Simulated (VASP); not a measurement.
**PtSe2: single point with PBE+D3(BJ)**

The system is PtSe2.

```
Pt Se
1.0
     3.77828    0.00000    0.00000
    -1.88914    3.27209    0.00000
     0.00000    0.00000    4.91760
Pt Se
1 2
Direct
  0.00000 0.00000 0.00000
  0.33333 0.66667 0.26079
  0.66667 0.33333 0.73921
```

```
Program                : VASP 6.6.1
Task                   : single point
Functional             : PBE
Dispersion             : D3(BJ)
Potentials or basis    : VASP PAW PBE potentials, release 64 (Pt, Se)
Cutoff                 : 500 eV
k mesh                 : 8 × 8 × 6
Occupations            : gaussian, width 0.05 eV
Spin                   : no spin polarisation
Dipole correction      : no
Further INCAR settings : ALGO = Normal; EDIFF = 1e-06; NBANDS = 18
```

- Pressure: -1.2 GPa
- Largest force: 0.029 eV/Å
- Band gap on the k mesh: zero (bands 11 and 12 overlap by 0.67 eV)
- Dispersion energy per atom: -0.478 eV

Forces in eV/Å, atoms in the order of the input:
```
Pt   0.000  0.000  0.000
Se   0.000  0.000  0.029
Se   0.000  0.000 -0.029
```

Stress tensor (GPa, compression positive):
```
-1.16  0.00  0.00
 0.00 -1.16  0.00
 0.00  0.00 -1.26
```

Levels at points of the mesh, in eV from the Fermi level:
```tsv
k point	band 9	band 10	band 11	band 12	band 13	band 14
(0.00, 0.00, 0.00)	-1.04	-1.04	0.65	1.14	1.14	3.44
(0.50, 0.00, 0.00)	-3.33	-3.27	-2.91	0.51	2.36	4.87
(0.00, 0.00, 0.50)	-1.73	-1.64	-1.64	2.23	2.23	4.91
(0.50, 0.00, 0.50)	-3.09	-2.64	-1.18	0.69	1.40	4.72
```

It took 35 s on 1 thread of Intel Xeon 8481C, on a shared host, peak memory 0.21 GiB.

Caveat: three body term missing; spin-orbit coupling is left out, which moves the levels of the heavy elements.
